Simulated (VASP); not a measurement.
Input of a VASP 6.6.1 run:

The input INCAR:

```
ALGO = Normal
EDIFF = 1E-8
ENCUT = 650
GGA = PE
GGA_COMPAT = False
ISIF = 2
ISMEAR = -1
LASPH = True
LCHARG = False
LEFG = True
LNONCOLLINEAR = True
LORBIT = 11
LORBMOM = True
LREAL = False
LSORBIT = True
LWAVE = False
MAGMOM = 0 0 0 0 0 0
NBANDS = 22
NELM = 200
PREC = Accurate
SIGMA = 0.02
```

KPOINTS

```
k-points
0
Gamma
  8 8 8
```

The input POSCAR:

```
LiF
1.0
    0.0000000000      2.0140000000      2.0140000000
    2.0140000000      0.0000000000      2.0140000000
    2.0140000000      2.0140000000      0.0000000000
Li F
1 1
Direct
    0.0000000000      0.0000000000      0.0000000000
    0.5000000000      0.5000000000      0.5000000000
```

Potentials or basis: VASP PAW PBE potentials, release 64 (Li_sv, F).

Run with:

```sh
$ cat potpaw_PBE.64/Li_sv/POTCAR potpaw_PBE.64/F/POTCAR > POTCAR
$ mpirun -np 1 vasp_ncl > vasp.out
```

(1) Estimate the pressure.

(2) What does it give for the net moment?

Answers

(1) 1.2 GPa.

(2) 0.00 μB per cell.

Cost: the VASP run behind this (2 atoms in its input) took 43 s on one MPI rank of Intel Xeon 8481C. The host was shared with other jobs, which can slow a run.
